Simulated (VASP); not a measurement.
# Pb in VASP: single point with PBE

Aim: the single point of Pb with PBE.

All numbers are computed with VASP 6.6.1; they aren't measurements. Logs are shortened: lines on timing, memory, paths and dates and some standing lists are left out, and cuts for length are marked.

**1. The cell of the first run**

The cell holds a sheet with vacuum, 2 atoms: a = 5.194 Å, b = 5.194 Å, c = 23.800 Å, α = 90.00°, β = 90.00°, γ = 120.00°.

The cell was generated, and may not be a known phase.

**2. Single point, PBE**

Input file INCAR:

```
SYSTEM = Pb
PREC     = Accurate       ! precision mode
ENCUT    = 400            ! plane-wave cutoff, eV
EDIFF    = 1E-6           ! SCF threshold, eV
ISMEAR   = 0              ! smearing method
SIGMA    = 0.1            ! smearing width, eV
LREAL    = .FALSE.        ! projectors in reciprocal space
LASPH    = .TRUE.         ! aspherical terms in the spheres
NELM     = 120            ! most SCF steps
ALGO     = Normal         ! electronic algorithm
ISIF     = 2              ! what is computed and relaxed
LWAVE    = .FALSE.        ! write WAVECAR
LCHARG   = .TRUE.         ! write CHGCAR
LDIPOL   = .TRUE.       
IDIPOL   = 3            
DIPOL    = 0.5 0.5 0.294
GGA      = PE             ! functional
LELF     = .TRUE.         ! ELF
LVHAR    = .TRUE.       
LVACPOTAV= .TRUE.       
NBANDS   = 21             ! bands
GGA_COMPAT= .FALSE.      
NELMDL   = -8
```

Input file KPOINTS:

```
regular mesh
0
G
  6 6 1
  0 0 0
```

Input file POSCAR:

```
Pb
1.0
    5.1944842724      0.0000000000      0.0000000000
   -2.5972421362      4.4985553394      0.0000000000
    0.0000000000      0.0000000000     23.8000000000
Pb
2
Direct
    0.3333333333      0.6666666667      0.2941176471
    0.6666666667      0.3333333333      0.2941176471
```

Potentials or basis: VASP PAW PBE potentials, release 64 (Pb_d).

Launch:

```sh
> cat potpaw_PBE.64/Pb_d/POTCAR > POTCAR
> mpirun -np 1 vasp_std > vasp.out
```

OUTCAR:

```text
SYSTEM = Pb
   PREC = Accurate
   ENCUT = 400
   EDIFF = 1E-6
   ISMEAR = 0
   LREAL = .FALSE.
   LASPH = .TRUE.
   NELM = 120
   ISIF = 2
   GGA = PE
   NELMDL = -8

 ion  position               nearest neighbor table
   1  0.333  0.667  0.294-   2 3.00   2 3.00   2 3.00
   2  0.667  0.333  0.294-   1 3.00   1 3.00   1 3.00

  LATTYP: Found a hexagonal cell.
 ALAT       =     5.1944842724
 C/A-ratio  =     4.5817830514

  Lattice vectors:

 A1 = (   5.1944842724,   0.0000000000,   0.0000000000)
 A2 = (  -2.5972421362,   4.4985553394,   0.0000000000)
 A3 = (   0.0000000000,   0.0000000000,  23.8000000000)

Analysis of symmetry for initial positions (statically):
=====================================================================
 Subroutine PRICEL returns:
 Original cell was already a primitive cell.

 Routine SETGRP: Setting up the symmetry group for a
 hexagonal supercell.

 Subroutine GETGRP returns: Found 24 space group operations
 (whereof 12 operations were pure point group operations)
 out of a pool of 24 trial point group operations.

The static configuration has the point symmetry C_6v.
 The point group associated with its full space group is D_6h.

Analysis of symmetry for dynamics (positions and initial velocities):
=====================================================================
 Subroutine PRICEL returns:
 Original cell was already a primitive cell.

 Routine SETGRP: Setting up the symmetry group for a
 hexagonal supercell.

 Subroutine GETGRP returns: Found 24 space group operations
 (whereof 12 operations were pure point group operations)
 out of a pool of 24 trial point group operations.

The dynamic configuration has the point symmetry C_6v.
 The point group associated with its full space group is D_6h.

 Subroutine INISYM returns: Found 24 space group operations
 (whereof 12 operations are pure point group operations),
 and found     1 'primitive' translations

----------------------------------------------------------------------------------------

                                     Primitive cell

  volume of cell :     556.1507

  direct lattice vectors                    reciprocal lattice vectors
     5.194484272  0.000000000  0.000000000     0.192511893  0.111146793  0.000000000
    -2.597242136  4.498555339  0.000000000     0.000000000  0.222293586  0.000000000
     0.000000000  0.000000000 23.800000000     0.000000000  0.000000000  0.042016807

  length of vectors
[... 68 lines left out ...]
   IBRION =     -1    ionic relax: 0-MD 1-quasi-New 2-CG
   NFREE  =      0    steps in history (QN), initial steepest desc. (CG)
   ISIF   =      2    stress and relaxation
   ISYM   =      2    0-nonsym 1-usesym 2-fastsym
   POTIM  = 0.5000    time-step for ionic-motion
   TEBEG  =    0.0;   TEEND  =   0.0 temperature during run
   PSTRESS=    0.0 pullay stress
   NELECT =      28.0000    total number of electrons
   NUPDOWN=      -1.0000    fix difference up-down
   EMIN   =  10.00;   EMAX   =-10.00  energy-range for DOS
   EFERMI =   0.00;   METHOD = LEGACY
   ISMEAR =     0;   SIGMA  =   0.10  broadening in eV -4-tet -1-fermi 0-gaus
   EFERMI_NEDOS =   21; number of points for ismear=-14 and -15
   IALGO  =     38    algorithm
   IMIX   =      4    mixing-type and parameters
     AMIX     =   0.40;   BMIX     =  1.00
     AMIX_MAG =   1.60;   BMIX_MAG =  1.00
  volume/ion in A,a.u.               =     278.08      1876.54
  Fermi-wavevector in a.u.,A,eV,Ry     =   0.604501  1.142340  4.971853  0.365421
  Thomas-Fermi vector in A             =   1.657877
   LORBIT       =      0    0 simple, 1 ext, 2 COOP (PROOUT), +10 PAW based schemes
   GGA     = PE    functional components
   LHFCALC =     F    Hartree Fock is set to
   AEXX    =    0.0000 exact exchange contribution
   IVDW    =     0    specifies the selected vdW correction
   LEPSILON=     F    determine dielectric tensor
   LRPA    =     F    only Hartree local field effects (RPA)
 non-spin polarized calculation
 Gauss-broadening in eV      SIGMA  =   0.10
  energy-cutoff  :      400.00
  volume of cell :      556.15
 maximum number of plane-waves:     10199
 NGX is ok and might be reduce to    36

 dipolmoment           0.000000      0.000000      0.000000 electrons x Angstroem

 number of electron      28.0000005 magnetization

 dipolmoment           0.000000      0.000000     -0.000000 electrons x Angstroem

 Free energy of the ion-electron system (eV)
  ---------------------------------------------------
  ext. energy  EPLUGINS =         0.00000000
  ---------------------------------------------------
  free energy    TOTEN  =        -5.54027154 eV

  energy without entropy =       -5.50974251  energy(sigma->0) =       -5.52500703

 E-fermi :  -3.0451     XC(G=0):  -1.7839

 val. band max:       -3.0689758005   @ k =   0.3333   0.1667   0.0000
 cond. band min:      -3.0361132163   @ k =   0.5000   0.0000   0.0000
 fundamental gap:      0.0328625842
 Fermi energy:        -3.0451124650

 k-point     1 :       0.0000    0.0000    0.0000
  band No.  band energies     occupation
      1     -20.1132      2.00000
      2     -20.0350      2.00000
      3     -20.0350      2.00000
      4     -19.9860      2.00000
      5     -19.9860      2.00000
      6     -19.7791      2.00000
[... 157 lines left out ...]
     20       2.5507      0.00000
     21       2.5507      0.00000

------------------------ aborting loop because EDIFF is reached ----------------------------------------

 vacuum level on the upper side and lower side of the slab       (xc-potential included)        -0.128        -0.126

  FORCE on cell =-STRESS in cart. coord.  units (eV):
  Direction    XX          YY          ZZ          XY          YZ          ZX
  --------------------------------------------------------------------------------------
  -------------------------------------------------------------------------------------
  Total       -0.0731380     -0.0731380     -0.0371436     -0.0000000     -0.0000000      0.0000000
  in kB       -0.2106985     -0.2106985     -0.1070044     -0.0000000     -0.0000000      0.0000000
  external PRESSURE =      -0.1761338 kB  Pullay stress =       0.0000000 kB

 VOLUME and BASIS-vectors are now :
 -----------------------------------------------------------------------------
  energy-cutoff  :      400.00
  volume of cell :      556.15
      direct lattice vectors                 reciprocal lattice vectors
     5.194484272  0.000000000  0.000000000     0.192511893  0.111146793  0.000000000
    -2.597242136  4.498555339  0.000000000     0.000000000  0.222293586  0.000000000
     0.000000000  0.000000000 23.800000000     0.000000000  0.000000000  0.042016807

 POSITION                                       TOTAL-FORCE (eV/Angst)
 -----------------------------------------------------------------------------------
     -0.00000      2.99904      7.00000         0.000000     -0.000000      0.000000
      2.59724      1.49952      7.00000        -0.000000      0.000000      0.000000
 -----------------------------------------------------------------------------------
    total drift:                               -0.000000     -0.000000     -0.000095

  FREE ENERGIE OF THE ION-ELECTRON SYSTEM (eV)
  ---------------------------------------------------
  free  energy   TOTEN  =        -5.5402715407 eV

  energy  without entropy=       -5.5097425143  energy(sigma->0) =       -5.52500703

 vacuum level on the upper side and lower side of the slab         1.274         1.274
```

stdout:

```text
POSCAR found type information on POSCAR Pb
 POSCAR found :  1 types and       2 ions
 scaLAPACK will be used
 LDA part: xc-table for (Slater+PW92), standard interpolation
 POSCAR, INCAR and KPOINTS ok, starting setup
 FFT: planning ... GRIDC
 FFT: planning ... GRID_SOFT
 FFT: planning ... GRID
 WAVECAR not read
 entering main loop
```

It took 85 s on 1 thread of Intel Xeon 8481C, shared host; peak memory 0.46 GiB.

Results:

```yaml
Free_energy: -5.5403 eV
Band_gap_on_the_k_mesh: zero (bands 14 and 15 overlap by 1.24 eV)
Work_function_of_the_upper_face: 4.32 eV
Work_function_of_the_lower_face: 4.32 eV
```

Caveat: spin-orbit coupling is left out, which moves the levels of the heavy elements.

The gap in the log of VASP goes by the Fermi energy; the results here count the filled bands.